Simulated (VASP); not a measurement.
Wanted: the native input for a VASP 6.6.1 run.

| Property | Result |
| --- | --- |
| Task | relaxation of the atoms |
| Functional | PBEsol |
| Potentials or basis | VASP PAW PBE potentials, release 64 (Mg, H) |
| Cutoff | 520 eV |
| k mesh | 8 × 5 × 1 |
| Occupations | gaussian, width 0.1 eV |
| Spin | no spin polarisation |
| Dipole correction | yes |
| Atoms held fixed (from 0) | [0, 1, 2, 3] |
| Further INCAR settings | ALGO = Normal; EDIFF = 1e-06; IBRION = 2; EDIFFG = -0.025; NSW = 36 |
| Atoms held along some axes (from 0) | atom 4 along a and b |

The structure of Mg4H lies in POSCAR:

```
Mg4H
1.0
    3.1881999939      0.0000000000      0.0000000000
    0.0000000000      5.1084658709      0.0000000000
    0.0000000000      0.0000000000     19.1358427726
Mg H
4 1
Selective dynamics
Direct
    0.0000000000      0.7500000000      0.2090318178  F F F
    0.5000000000      0.2500000000      0.2571276385  F F F
    0.5000000000      0.7500000000      0.3576109084  F F F
    0.0000000000      0.2500000000      0.3990335238  F F F
    0.3750000000      0.6250000000      0.4456091536  F F T
```

These files were run (other wordings do the same):

INCAR

```
SYSTEM = Mg4H
PREC = Accurate
ENCUT = 520
EDIFF = 1E-6
ISMEAR = 0
SIGMA = 0.1
LREAL = .False.
LASPH = .True.
NELM = 100
ALGO = Normal
ISIF = 2
LWAVE = .False.
LCHARG = .False.
LDIPOL = .True.
IDIPOL = 3
DIPOL = 0.5 0.5 0.334
GGA = PS
IBRION = 2
NSW = 36
EDIFFG = -0.025
```

KPOINTS

```
regular mesh
0
Gamma
  8 5 1
  0 0 0
```

Potentials or basis: VASP PAW PBE potentials, release 64 (Mg, H).

Command:

```console
$ cat potpaw_PBE.64/Mg/POTCAR potpaw_PBE.64/H/POTCAR > POTCAR
$ mpirun -np 1 vasp_std > vasp.out
```

Results of the run:

The energy gained by relaxing is 0.3 meV/atom. The ionic steps are 3 and the band gap on the k mesh is zero (an odd number of electrons rules out a gap without spin polarisation).

Run time: 100 s on 1 thread of Intel Xeon 8481C (shared host), peak memory 0.41 GiB.
